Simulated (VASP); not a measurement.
The system is Sb5Se.

```xyz
6
Lattice="6.4248 0.0000 0.0000 -3.2124 5.5641 0.0000 0.0000 0.0000 5.3663" Properties=species:S:1:pos:R:3 pbc="T T T"
Sb    0.0000    3.7094    0.0000
Sb    3.2124    1.8547    0.0000
Sb    3.2124    0.0000    2.6832
Sb    1.6062    2.7820    2.6832
Sb   -1.6062    2.7820    2.6832
Se    0.0000    0.0000    0.0000
```

The cell was generated, and may not be a known phase.

| Property | Result |
| --- | --- |
| Program | VASP 6.6.1 |
| Task | relaxation of cell and atoms |
| Functional | PBE |
| Potentials or basis | VASP PAW PBE potentials, release 64 (Sb, Se) |
| Cutoff | 600 eV |
| k mesh | 6 × 6 × 8 |
| Occupations | gaussian, width 0.1 eV |
| Spin | no spin polarisation |

At the start: pressure -3.4 GPa; volume 31.97 Å³/atom.

**Question.** How do energy, volume and symmetry change on relaxing?

**Answer.** Over 10 steps the energy falls by 68.4 meV/atom and the volume is 29.25 Å³/atom (-8.5 %); space group P6/mmm (No. 191, to 0.1 Å) before and after.

The path:
```csv
step,energy change (eV),largest force (eV/Å),pressure (GPa),volume (Å³)
1,0.0000,0.0000,-3.39,191.84
2,-0.2740,0.0000,0.80,173.59
3,-0.2743,0.0000,0.95,173.13
4,-0.3747,0.0000,0.89,172.68
5,-0.3741,0.0000,1.35,171.64
6,-0.4002,0.0000,1.01,172.22
7,-0.4065,0.0000,-0.60,177.47
8,-0.4102,0.0000,0.00,175.45
9,-0.4102,0.0000,-0.02,175.51
10,-0.4104,0.0000,-0.02,175.52
```

Final structure:
```
Sb Se
1.0
     6.00328    0.00000    0.00000
    -3.00164    5.19899    0.00000
     0.00000    0.00000    5.62357
Sb Se
5 1
Cartesian
  0.0000 3.4660 0.0000
  3.0016 1.7330 0.0000
  3.0016 0.0000 2.8118
  1.5008 2.5995 2.8118
  -1.5008 2.5995 2.8118
  0.0000 0.0000 0.0000
```

Caveat: an odd number of electrons without spin polarisation forces a metal; a magnetic or distorted state may lie lower.

Cost: the PBE cell relaxation behind this (6 atoms in its input) needed 39 min on one MPI rank of virtual AMD Turin. Launch command: `mpirun -np 1 vasp_std > vasp.out`. The host was shared with other jobs, which can slow a run.
